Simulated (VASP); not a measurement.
# CsCl (Fm-3m) in VASP: single point with PBE

Aim: the single point of CsCl with PBE.

Program: VASP 6.6.1. These are calculated values, not measurements. Logs are shortened: lines on timing, memory, paths and dates and some standing lists are left out, and cuts for length are marked.

## Step 1: The cell of the first run

The structure is cubic, space group Fm-3m (No. 225). The conventional cell has a = 7.020 Å, b = 7.020 Å, c = 7.020 Å, α = 90.00°, β = 90.00°, γ = 90.00°. Cs (site symmetry m-3m) has 6 Cl at 3.51 Å within 4.6 Å. Within 4.6 Å of Cl (site symmetry m-3m) lie 6 Cs at 3.51 Å.

## Step 2: Single point, PBE

INCAR

```
SYSTEM = CsCl
ALGO = Normal
EDIFF = 1E-6
ENCUT = 500
GGA = PE
GGA_COMPAT = .False.
ISIF = 2
ISMEAR = 0
LASPH = .True.
LCHARG = .False.
LREAL = .False.
LWAVE = .False.
NBANDS = 15
NELM = 120
PREC = Accurate
SIGMA = 0.1
```

KPOINTS

```
k-points
0
Gamma
  4 4 4
  0 0 0
```

POSCAR

```
CsCl
1.0
    0.0000000000      3.5100000000      3.5100000000
    3.5100000000      0.0000000000      3.5100000000
    3.5100000000      3.5100000000      0.0000000000
Cs Cl
1 1
Direct
    0.0000000000      0.0000000000      0.0000000000
    0.5000000000      0.5000000000      0.5000000000
```

Potentials or basis: VASP PAW PBE potentials, release 64 (Cs_sv, Cl).

Launch:

```console
> cat potpaw_PBE.64/Cs_sv/POTCAR potpaw_PBE.64/Cl/POTCAR > POTCAR
> mpirun -np 1 vasp_std > vasp.out
```

OUTCAR:

```text
SYSTEM = CsCl
   EDIFF = 1E-6
   ENCUT = 500
   GGA = PE
   ISIF = 2
   ISMEAR = 0
   LASPH = .True.
   LREAL = .False.
   NELM = 120
   PREC = Accurate

 ion  position               nearest neighbor table
   1  0.000  0.000  0.000-
   2  0.500  0.500  0.500-

  LATTYP: Found a face centered cubic cell.
 ALAT       =     7.0200000000

  Lattice vectors:

 A1 = (   0.0000000000,   3.5100000000,   3.5100000000)
 A2 = (   3.5100000000,   0.0000000000,   3.5100000000)
 A3 = (   3.5100000000,   3.5100000000,   0.0000000000)

Analysis of symmetry for initial positions (statically):
=====================================================================
 Subroutine PRICEL returns:
 Original cell was already a primitive cell.

 Routine SETGRP: Setting up the symmetry group for a
 face centered cubic supercell.

 Subroutine GETGRP returns: Found 48 space group operations
 (whereof 48 operations were pure point group operations)
 out of a pool of 48 trial point group operations.

The static configuration has the point symmetry O_h .

Analysis of symmetry for dynamics (positions and initial velocities):
=====================================================================
 Subroutine PRICEL returns:
 Original cell was already a primitive cell.

 Routine SETGRP: Setting up the symmetry group for a
 face centered cubic supercell.

 Subroutine GETGRP returns: Found 48 space group operations
 (whereof 48 operations were pure point group operations)
 out of a pool of 48 trial point group operations.

The dynamic configuration has the point symmetry O_h .

 Subroutine INISYM returns: Found 48 space group operations
 (whereof 48 operations are pure point group operations),
 and found     1 'primitive' translations

----------------------------------------------------------------------------------------

                                     Primitive cell

  volume of cell :      86.4871

  direct lattice vectors                    reciprocal lattice vectors
     0.000000000  3.510000000  3.510000000    -0.142450142  0.142450142  0.142450142
     3.510000000  0.000000000  3.510000000     0.142450142 -0.142450142  0.142450142
     3.510000000  3.510000000  0.000000000     0.142450142  0.142450142 -0.142450142

  length of vectors
     4.963889604  4.963889604  4.963889604     0.246730884  0.246730884  0.246730884

  position of ions in fractional coordinates (direct lattice)
     0.000000000  0.000000000  0.000000000
     0.500000000  0.500000000  0.500000000

  ion indices of the primitive-cell ions
   primitive index   ion index
                 1           1
                 2           2

----------------------------------------------------------------------------------------

 KPOINTS: k-points

Automatic generation of k-mesh.
 Grid dimensions read from file:
 generate k-points for:    4    4    4

 Generating k-lattice:

  Cartesian coordinates                     Fractional coordinates (reciprocal lattice)
    -0.035612536  0.035612536  0.035612536     0.250000000  0.000000000  0.000000000
     0.035612536 -0.035612536  0.035612536     0.000000000  0.250000000  0.000000000
     0.035612536  0.035612536 -0.035612536     0.000000000  0.000000000  0.250000000

  Length of vectors
     0.061682721  0.061682721  0.061682721

  Shift w.r.t. Gamma in fractional coordinates (k-lattice)
     0.000000000  0.000000000  0.000000000

 Subroutine IBZKPT returns following result:
 ===========================================

 Found      8 irreducible k-points:

 Following reciprocal coordinates:
            Coordinates               Weight
  0.000000  0.000000  0.000000      1.000000
  0.250000  0.000000  0.000000      8.000000
  0.500000  0.000000  0.000000      4.000000
  0.250000  0.250000  0.000000      6.000000
  0.500000  0.250000  0.000000     24.000000
 -0.250000  0.250000  0.000000     12.000000
  0.500000  0.500000  0.000000      3.000000
 -0.250000  0.500000  0.250000      6.000000
   k-points           NKPTS =      8   k-points in BZ     NKDIM =      8   number of bands    NBANDS=     15
   number of dos      NEDOS =    301   number of ions     NIONS =      2
   total plane-waves  NPLWV =  46656
   dimension x,y,z NGX =    36 NGY =   36 NGZ =   36
   dimension x,y,z NGXF=    72 NGYF=   72 NGZF=   72
   ions per type =               1   1
   NGX,Y,Z   is equivalent  to a cutoff of  12.06, 12.06, 12.06 a.u.
   NGXF,Y,Z  is equivalent  to a cutoff of  24.11, 24.11, 24.11 a.u.
 SYSTEM =  CsCl
   PREC   = accura    normal or accurate (medium, high low for compatibility)
   ISTART =      0    job   : 0-new  1-cont  2-samecut
   ICHARG =      2    charge: 1-file 2-atom 10-const
   ISPIN  =      1    spin polarized calculation?
   LNONCOLLINEAR =      F non collinear calculations
   LSORBIT =      F    spin-orbit coupling
   LASPH  =      T    aspherical Exc in radial PAW
   ENCUT  =  500.0 eV  36.75 Ry    6.06 a.u.   9.05  9.05  9.05*2*pi/ulx,y,z
   NELM   =    120;   NELMIN=  2; NELMDL= -5     # of ELM steps
   EDIFF  = 0.1E-05   stopping-criterion for ELM
   LREAL  =      F    real-space projection
   EDIFFG = 0.1E-04   stopping-criterion for IOM
   NSW    =      0    number of steps for IOM
   IBRION =     -1    ionic relax: 0-MD 1-quasi-New 2-CG
   NFREE  =      0    steps in history (QN), initial steepest desc. (CG)
   ISIF   =      2    stress and relaxation
   ISYM   =      2    0-nonsym 1-usesym 2-fastsym
   POTIM  = 0.5000    time-step for ionic-motion
   TEBEG  =    0.0;   TEEND  =   0.0 temperature during run
   PSTRESS=    0.0 pullay stress
   NELECT =      16.0000    total number of electrons
   NUPDOWN=      -1.0000    fix difference up-down
   EMIN   =  10.00;   EMAX   =-10.00  energy-range for DOS
   EFERMI =   0.00;   METHOD = LEGACY
   ISMEAR =     0;   SIGMA  =   0.10  broadening in eV -4-tet -1-fermi 0-gaus
   EFERMI_NEDOS =   21; number of points for ismear=-14 and -15
   IALGO  =     38    algorithm
   IMIX   =      4    mixing-type and parameters
     AMIX     =   0.40;   BMIX     =  1.00
     AMIX_MAG =   1.60;   BMIX_MAG =  1.00
  volume/ion in A,a.u.               =      43.24       291.82
  Fermi-wavevector in a.u.,A,eV,Ry     =   0.932820  1.762774 11.839145  0.870153
  Thomas-Fermi vector in A             =   2.059457
   LORBIT       =      0    0 simple, 1 ext, 2 COOP (PROOUT), +10 PAW based schemes
   GGA     = PE    functional components
   LHFCALC =     F    Hartree Fock is set to
   AEXX    =    0.0000 exact exchange contribution
   IVDW    =     0    specifies the selected vdW correction
   LEPSILON=     F    determine dielectric tensor
   LRPA    =     F    only Hartree local field effects (RPA)
 non-spin polarized calculation
 Gauss-broadening in eV      SIGMA  =   0.10
  energy-cutoff  :      500.00
  volume of cell :       86.49
 maximum number of plane-waves:      2209
   NGX = 19   NGY = 19   NGZ = 19

 number of electron      15.9999999 magnetization

 Free energy of the ion-electron system (eV)
  ---------------------------------------------------
  ext. energy  EPLUGINS =         0.00000000
  ---------------------------------------------------
  free energy    TOTEN  =        -6.63464852 eV

  energy without entropy =       -6.63464852  energy(sigma->0) =       -6.63464852

 E-fermi :  -1.1401     XC(G=0):  -7.1886

 val. band max:       -1.5905083520   @ k =   0.5000   0.5000   0.0000
 cond. band min:       3.3066335361   @ k =   0.0000   0.0000   0.0000
 fundamental gap:      4.8971418881
 Fermi energy:        -1.1401286353

 k-point     1 :       0.0000    0.0000    0.0000
  band No.  band energies     occupation
      1     -20.5532      2.00000
      2     -13.4701      2.00000
      3      -7.2713      2.00000
      4      -7.2713      2.00000
      5      -7.2713      2.00000
      6      -1.6066      2.00000
      7      -1.6066      2.00000
      8      -1.6066      2.00000
      9       3.3066      0.00000
     10       5.4341      0.00000
     11       5.4341      0.00000
     12       5.4341      0.00000
     13       6.3427      0.00000
     14       6.3427      0.00000
     15       9.2263      0.00000

 k-point     2 :       0.2500    0.0000    0.0000
  band No.  band energies     occupation
      1     -20.5370      2.00000
      2     -13.4985      2.00000
      3      -7.3272      2.00000
      4      -7.2775      2.00000
      5      -7.2775      2.00000
      6      -1.9479      2.00000
      7      -1.7837      2.00000
      8      -1.7837      2.00000
      9       4.4581      0.00000
     10       5.3287      0.00000
     11       6.0848      0.00000
     12       6.0848      0.00000
     13       7.1645      0.00000
     14       7.1645      0.00000
     15      10.7667      0.00000

 k-point     3 :       0.5000    0.0000    0.0000
  band No.  band energies     occupation
      1     -20.5207      2.00000
      2     -13.5270      2.00000
      3      -7.3827      2.00000
      4      -7.2834      2.00000
      5      -7.2834      2.00000
      6      -2.2243      2.00000
      7      -1.9475      2.00000
      8      -1.9475      2.00000
      9       5.3416      0.00000
     10       6.1907      0.00000
     11       7.0993      0.00000
     12       7.0993      0.00000
     13       8.9058      0.00000
     14       8.9058      0.00000
     15       9.3115      0.00000
[... 55 lines left out ...]
 k-point     7 :       0.5000    0.5000    0.0000
  band No.  band energies     occupation
      1     -20.5128      2.00000
      2     -13.4744      2.00000
      3      -7.6736      2.00000
      4      -7.4315      2.00000
      5      -7.4315      2.00000
      6      -1.6068      2.00000
      7      -1.5905      2.00000
      8      -1.5905      2.00000
      9       3.9244      0.00000
     10       5.7323      0.00000
     11       7.3314      0.00000
     12       7.5707      0.00000
     13       8.1393      0.00000
     14       8.5899      0.00000
     15       8.5899      0.00000

 k-point     8 :      -0.2500    0.5000    0.2500
  band No.  band energies     occupation
      1     -20.5121      2.00000
      2     -13.4921      2.00000
      3      -7.5546      2.00000
      4      -7.5546      2.00000
      5      -7.2984      2.00000
      6      -1.9826      2.00000
      7      -1.6198      2.00000
      8      -1.6198      2.00000
      9       5.2836      0.00000
     10       5.2836      0.00000
     11       6.4327      0.00000
     12       7.6181      0.00000
     13       8.3998      0.00000
     14       8.6160      0.00000
     15      10.1184      0.00000

------------------------ aborting loop because EDIFF is reached ----------------------------------------

  FORCE on cell =-STRESS in cart. coord.  units (eV):
  Direction    XX          YY          ZZ          XY          YZ          ZX
  --------------------------------------------------------------------------------------
  -------------------------------------------------------------------------------------
  Total        0.1726893      0.1726893      0.1726893     -0.0000000     -0.0000000     -0.0000000
  in kB        3.1990764      3.1990764      3.1990764     -0.0000000     -0.0000000     -0.0000000
  external PRESSURE =       3.1990764 kB  Pullay stress =       0.0000000 kB

 VOLUME and BASIS-vectors are now :
 -----------------------------------------------------------------------------
  energy-cutoff  :      500.00
  volume of cell :       86.49
      direct lattice vectors                 reciprocal lattice vectors
     0.000000000  3.510000000  3.510000000    -0.142450142  0.142450142  0.142450142
     3.510000000  0.000000000  3.510000000     0.142450142 -0.142450142  0.142450142
     3.510000000  3.510000000  0.000000000     0.142450142  0.142450142 -0.142450142

 POSITION                                       TOTAL-FORCE (eV/Angst)
 -----------------------------------------------------------------------------------
      0.00000      0.00000      0.00000         0.000000      0.000000      0.000000
      3.51000      3.51000      3.51000        -0.000000     -0.000000     -0.000000
 -----------------------------------------------------------------------------------
    total drift:                                0.000000      0.000000      0.000000

  FREE ENERGIE OF THE ION-ELECTRON SYSTEM (eV)
  ---------------------------------------------------
  free  energy   TOTEN  =        -6.6346485234 eV

  energy  without entropy=       -6.6346485234  energy(sigma->0) =       -6.63464852
```

Run time: 18 s. Hardware: 1 thread of Intel Xeon Platinum 8259CL at 2.50GHz (Skylake/Cascade Lake), shared host; peak memory 0.2 GiB.

Results:

* Free energy: -6.6346 eV
* Pressure: 0.3 GPa
* Band gap on the k mesh: 4.90 eV, indirect (least direct gap 4.91 eV)

Levels at points of the mesh, in eV from the valence-band top:
```
           k point  band 4  band 5  band 6  band 7  band 8  band 9  band 10  band 11  band 12  band 13
(0.00, 0.00, 0.00)   -5.68   -5.68   -0.02   -0.02   -0.02    4.90     7.02     7.02     7.02     7.93
(0.50, 0.00, 0.00)   -5.69   -5.69   -0.63   -0.36   -0.36    6.93     7.78     8.69     8.69    10.50
(0.50, 0.50, 0.00)   -5.84   -5.84   -0.02    0.00    0.00    5.51     7.32     8.92     9.16     9.73
```

Caveat: spin-orbit coupling is left out, which moves the levels of the heavy elements. A k mesh can miss the band edges.
